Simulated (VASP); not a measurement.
Set up this calculation in VASP 6.6.1, as the native input.

| Property | Result |
| --- | --- |
| Task | single point |
| Functional | PBE |
| Dispersion | D3(BJ) |
| Potentials or basis | VASP PAW PBE potentials, release 64 (Sc_sv, H) |
| Cutoff | 520 eV |
| k mesh | 3 × 2 × 3 |
| Occupations | gaussian, width 0.15 eV |
| Spin | no spin polarisation |
| Dipole correction | no |
| Further INCAR settings | ALGO = Normal; EDIFF = 1e-06; NBANDS = 78 |

The structure of Sc12H (a cell with a defect) lies in POSCAR:

```
Sc12H
1.0
    6.6200000000      0.0000000000      0.0000000000
   -4.9650000000      8.5996320000      0.0000000000
    0.0000000000      0.0000000000      5.2761400000
Sc H
12 1
Direct
    0.0006986026     -0.0008324775      0.0021174571
    0.1650789001      0.2206687449      0.5026955312
    0.0019263430      0.3345388500      0.0025584992
    0.1685991230      0.5544288407      0.5006707555
    0.0010346658      0.6668726057     -0.0149679501
    0.1701239908      0.8922769021      0.5010625192
    0.5002081790      0.0000813988      0.0017507117
    0.6686740507      0.2228183718      0.5023393996
    0.5006867709      0.3338045163      0.0033732994
    0.6643716323      0.5543168591      0.5011294242
    0.5001330163      0.6658895404      0.0024396623
    0.6673252191      0.8891824673      0.5014840395
    0.0013842500      0.6675367039      0.5959335802
```

These files were run (other wordings do the same):

INCAR

```
SYSTEM = Sc12H
PREC     = Accurate       ! precision mode
ENCUT    = 520            ! plane-wave cutoff, eV
EDIFF    = 1E-6           ! SCF threshold, eV
ISMEAR   = 0              ! smearing method
SIGMA    = 0.15           ! smearing width, eV
LREAL    = .False.        ! projectors in reciprocal space
LASPH    = .True.         ! aspherical terms in the spheres
NELM     = 80             ! most SCF steps
ALGO     = Normal         ! electronic algorithm
ISIF     = 2              ! what is computed and relaxed
LWAVE    = .False.        ! write WAVECAR
LCHARG   = .False.        ! write CHGCAR
GGA      = PE             ! functional
IVDW     = 12             ! dispersion correction
NBANDS   = 78             ! bands
```

KPOINTS

```
Automatic mesh
0
Gamma
  3 2 3
  0 0 0
```

Potentials or basis: VASP PAW PBE potentials, release 64 (Sc_sv, H).

Launch:

```bash
$ cat potpaw_PBE.64/Sc_sv/POTCAR potpaw_PBE.64/H/POTCAR > POTCAR
$ mpirun -np 1 vasp_std > vasp.out
```

Results of the run:

| Item | Value |
| --- | --- |
| Pressure | -2.8 GPa |
| Largest force | 0.014 eV/Å |
| Band gap on the k mesh | zero (an odd number of electrons rules out a gap without spin polarisation) |
| Dispersion energy per atom | -0.362 eV |

Caveat: the k points lie up to 0.40 Å⁻¹ apart, too coarse for converged energies and pressures of a metal.

Run time: 5.3 min on 1 thread of Intel(R) Xeon(R) Platinum 8488C (Sapphire Rapids) (shared host), peak memory 0.46 GiB.
